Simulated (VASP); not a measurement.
WS2: single point with RPBE

The system is WS2.

```xyz
6
Lattice="3.2218 0.0000 0.0000 -1.6109 2.7902 0.0000 0.0000 0.0000 12.6645" Properties=species:S:1:pos:R:3 pbc="T T T"
W     1.6109    0.9301    9.4984
W     0.0000    1.8601    3.1661
S     1.6109    0.9301    4.7492
S     0.0000    1.8601   11.0814
S     1.6109    0.9301    1.5831
S     0.0000    1.8601    7.9153
```

```json
{
  "Program": "VASP 6.6.1",
  "Task": "single point",
  "Functional": "RPBE",
  "Potentials or basis": "VASP PAW PBE potentials, release 64 (W_sv, S)",
  "Cutoff": "520 eV",
  "k mesh": "10 × 10 × 3",
  "Occupations": "fermi-dirac, width 0.05 eV",
  "Spin": "no spin polarisation"
}
```

```json
{
  "Pressure": "-1.2 GPa",
  "Largest force": "0.453 eV/Å",
  "Band gap on the k mesh": "1.22 eV (least direct gap 1.99 eV)"
}
```

Forces in eV/Å, atoms in the order of the input:
```
W    0.000  0.000  0.000
W    0.000  0.000  0.000
S    0.000  0.000 -0.453
S    0.000  0.000 -0.453
S    0.000  0.000  0.453
S    0.000  0.000  0.453
```

Stress tensor (GPa, compression positive):
```
-1.61  0.00  0.00
 0.00 -1.61  0.00
 0.00  0.00 -0.30
```

Levels at points of the mesh, in eV from the valence-band top:
| k point | band 22 | band 23 | band 24 | band 25 | band 26 | band 27 | band 28 | band 29 | band 30 | band 31 |
| --- | --- | --- | --- | --- | --- | --- | --- | --- | --- | --- |
| (0.00, 0.00, 0.00) | -2.14 | -2.14 | -1.54 | -0.92 | 0.00 | 2.21 | 2.21 | 2.22 | 2.22 | 2.26 |
| (0.50, 0.00, 0.00) | -2.61 | -1.95 | -1.80 | -1.54 | -1.39 | 2.15 | 2.18 | 2.52 | 2.69 | 3.14 |

It took 110 s on 1 thread of Intel(R) Xeon(R) Platinum 8259CL CPU @ 2.50GHz (Skylake/Cascade Lake) (shared host), peak memory 0.27 GiB.

Caveat: the PAW data sets were made with another functional, which shifts forces and pressure a little; spin-orbit coupling is left out, which moves the levels of the heavy elements; this functional lacks dispersion, which binds layers or chains, so the pressure and a relaxed spacing across them are unreliable. A k mesh can miss the band edges.
